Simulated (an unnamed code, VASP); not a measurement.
**One calculation of WS3, two programs**

```xyz
4
Lattice="4.3336 0.0000 0.0000 0.0000 4.3336 0.0000 0.0000 0.0000 3.1290" Properties=species:S:1:pos:R:3 pbc="T T T"
W     0.0000    0.0000    0.0000
S     0.0000    2.1668    1.5645
S     2.1668    0.0000    1.5645
S     2.1668    2.1668    0.0000
```

Change from the starting cell: species swapped into the SnPd3 type (P4/mmm, No. 123).

Alike in both runs: functional PBE; k mesh 3 × 3 × 4; occupations gaussian, width 0.15 eV; no spin polarisation.

The unnamed code relaxed the structure, and its values are those at the end. VASP's run is a single point on that final structure, the one shown.

|  | VASP | unnamed code |
| --- | --- | --- |
| version | VASP 6.6.1 | unnamed code |
| potentials or method | VASP PAW PBE potentials, release 64 (W_sv, S), cutoff 500 eV | scalar-relativistic, plane waves, PAW |
| valence electrons in the cell | 32 | 32 |

|  | VASP | unnamed code | unnamed code less VASP |
| --- | --- | --- | --- |
| gap on the k mesh at the Fermi level (eV) | none | none | - |
| pressure (GPa) | -0.2 | -0.2 | -0.03 |

A gap of «none» marks a metal or a gap that the smearing closes.

The k mesh is coarse, so the values compare programs but aren't converged. Spin-orbit coupling is off throughout.

How long it took:

- unnamed code: 8.2 s of wall time on 1 thread of an Arm Neoverse V1, started by `dft run input.yaml --threads 1 --pin off --max-ram 2560MiB --backend cpu --events-out ev --progress --plain --runs-dir out`.

Each run was timed once on a host shared with other jobs, which can slow it. The unnamed code's time covers its whole relaxation, of 8 steps. The unnamed code was a development build.
